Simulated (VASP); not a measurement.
Input of a VASP 6.6.1 run:

Contents of INCAR:

```
PREC = Accurate
ENCUT = 420
EDIFF = 1E-6
ISMEAR = 0
SIGMA = 0.05
LREAL = False
LASPH = True
NELM = 120
ALGO = Normal
ISIF = 2
LWAVE = False
LCHARG = False
LDIPOL = True
IDIPOL = 3
DIPOL = 0.5 0.5 0.365
GGA = PE
IVDW = 12
NBANDS = 16
GGA_COMPAT = False
NELMDL = -8
```

The input KPOINTS:

```
regular mesh
0
Gamma
  9 9 1
```

File POSCAR:

```
BP
1.0
    3.2059829824      0.0000000000      0.0000000000
   -1.6029914912      2.7764627069      0.0000000000
    0.0000000000      0.0000000000     17.5000000000
B P
2 2
Direct
    0.3333333333      0.6666666667      0.2571428571
    0.3333333333      0.6666666667      0.4731428571
    0.6666666667      0.3333333333      0.2571428571
    0.6666666667      0.3333333333      0.4731428571
```

Potentials or basis: VASP PAW PBE potentials, release 64 (B, P).

Command:

```bash
$ cat potpaw_PBE.64/B/POTCAR potpaw_PBE.64/P/POTCAR > POTCAR
$ mpirun -np 1 vasp_std > vasp.out
```

(1) What does it give for the band gap on the k mesh?

(2) What does it give for the dispersion energy per atom?

Results:

(1) 0.03 eV.

(2) -0.172 eV.

Caveat: semilocal functionals underestimate gaps, and a narrow one can read as zero.

Time and hardware: the PBE+D3(BJ) single point behind this (4 atoms in its input) took 28 s of wall time on one MPI rank of Intel Xeon (Emerald Rapids). The host was shared with other jobs, which can slow a run.
